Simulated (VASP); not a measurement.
Here is a VASP 6.6.1 calculation.

Contents of INCAR:

```
PREC     = Accurate       # precision mode
ENCUT    = 500            # plane-wave cutoff, eV
EDIFF    = 1E-6           # SCF threshold, eV
ISMEAR   = -1             # smearing method
SIGMA    = 0.02           # smearing width, eV
LREAL    = False          # projectors in reciprocal space
LASPH    = True           # aspherical terms in the spheres
NELM     = 120            # most SCF steps
ALGO     = Normal         # electronic algorithm
ISIF     = 2              # what is computed and relaxed
LWAVE    = False          # write WAVECAR
LCHARG   = True           # write CHGCAR
GGA      = PE             # functional
IVDW     = 12             # dispersion correction
LELF     = True           # ELF
LVHAR    = True         
NBANDS   = 17             # bands
GGA_COMPAT= False
```

File KPOINTS:

```
Automatic mesh
0
Gamma
  4 4 4
```

File POSCAR:

```
TlBr
1.0
    3.9800000000      0.0000000000      0.0000000000
    0.0000000000      3.9800000000      0.0000000000
    0.0000000000      0.0000000000      3.9800000000
Tl Br
1 1
Direct
    0.0000000000      0.0000000000      0.0000000000
    0.5000000000      0.5000000000      0.5000000000
```

Potentials or basis: VASP PAW PBE potentials, release 64 (Tl_d, Br).

The run is started by

```bash
$ cat potpaw_PBE.64/Tl_d/POTCAR potpaw_PBE.64/Br/POTCAR > POTCAR
$ mpirun -np 1 vasp_std > vasp.out
```

**Question.** What does it give for the pressure?

**Answer.** 0.1 GPa.

**Question.** What does it give for the band gap on the k mesh?

**Answer.** 1.85 eV.

**Question.** Predict the dispersion energy per atom.

**Answer.** -0.274 eV.

Caveat: three body term missing; spin-orbit coupling is left out, which moves the levels of the heavy elements. A k mesh can miss the band edges.

Time and hardware: the PBE+D3(BJ) single point behind this (2 atoms in its input) took 14 s of wall time on one MPI rank of AMD EPYC 7R43 (Zen 3). The host was shared with other jobs, which can slow a run.
